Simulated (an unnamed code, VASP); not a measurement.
**Sc2Cu3: VASP beside the unnamed code**

The input INCAR:

```
SYSTEM = Sc2Cu3
ALGO = Fast
EDIFF = 1E-6
EDIFFG = -0.04
ENCUT = 600
GGA = PE
IBRION = 2
ISIF = 3
ISMEAR = 0
LASPH = .True.
LCHARG = .False.
LREAL = .False.
LWAVE = .False.
NELM = 80
NSW = 90
PREC = Accurate
SIGMA = 0.1
```

The input KPOINTS:

```
k-points
0
Gamma
  6 6 4
  0 0 0
```

The input POSCAR:

```
Sc2Cu3
1.0
    4.8232937700      0.0000000000      0.0000000000
   -2.4116468900      4.1770949400      0.0000000000
    0.0000000000      0.0000000000      4.4473779200
Sc Cu
2 3
Direct
    0.3333333300      0.6666666700      0.5000000000
    0.6666666700      0.3333333300      0.5000000000
    0.3333333300      0.6666666700      0.0000000000
    0.6666666700      0.3333333300      0.0000000000
    0.0000000000      0.0000000000      0.5000000000
```

Input for the unnamed code:

```yaml
crystal:
  lattice:
    - [4.82329377, 0.0, 0.0]
    - [-2.41164689, 4.17709494, 0.0]
    - [0.0, 0.0, 4.44737792]
  atoms:
    - { symbol: Sc, position: [0.33333333, 0.66666667, 0.5] }
    - { symbol: Sc, position: [0.66666667, 0.33333333, 0.5] }
    - { symbol: Cu, position: [0.33333333, 0.66666667, 0.0] }
    - { symbol: Cu, position: [0.66666667, 0.33333333, 0.0] }
    - { symbol: Cu, position: [0.0, 0.0, 0.5] }
basis:
  ecutwfc: 420
kpoints:
  mp_grid: { grid: [6, 6, 4] }
hamiltonian:
  xc: pbe
scf:
  occupations: { method: gaussian, width: 0.1 }
  lower_state_search: "off"
output:
  forces: true
  stress: true
  eigenvalues: true
relax:
  adjacent_minimum: "off"
  f_tol: 0.04
  max_steps: 70
  cell: { stress_tol: 0.4 }
```

Alike in both runs: task relaxation of cell and atoms; functional PBE; k mesh 6 × 6 × 4; occupations gaussian, width 0.1 eV; no spin polarisation.

|  | VASP | unnamed code |
| --- | --- | --- |
| version | VASP 6.6.1 | unnamed code |
| potentials or method | VASP PAW PBE potentials, release 64 (Sc_sv, Cu), cutoff 600 eV | scalar-relativistic, plane waves, PAW |
| valence electrons in the cell | 55 | 79 |

```csv
,VASP,unnamed code,unnamed code less VASP
"gap on the k mesh at the Fermi level, each at its own relaxed structure (eV)",none,none,-
relaxed volume (Å³/atom),20.73,20.55,-0.180
relaxed length of the cell vector where the two differ most in proportion (Å),5.143,5.121,-0.0215
```

A gap of «none» marks a metal or a gap that the smearing closes. VASP's potentials hold 55 valence electrons a cell and the unnamed code's 79, so a difference there can come from the potentials and not from the codes.

Noted on VASP's run: the volume moved by over 15 %.

How long it took:

|  | VASP | unnamed code |
| --- | --- | --- |
| wall time | not given | 52 s |
| run on | 1 core | 1 thread |
| processor | virtual AMD Turin | AMD EPYC 7R43 (Zen 3) |
| launch command | `mpirun -np 1 vasp_std > vasp.out` | `dft run input.yaml --threads 1 --pin off --max-ram 2560MiB --backend cpu --events-out ev --progress --plain --runs-dir out` |

Each run was timed once on a shared host, so it is rough. The unnamed code's time covers its whole relaxation, of 8 steps. The unnamed code was a development build.
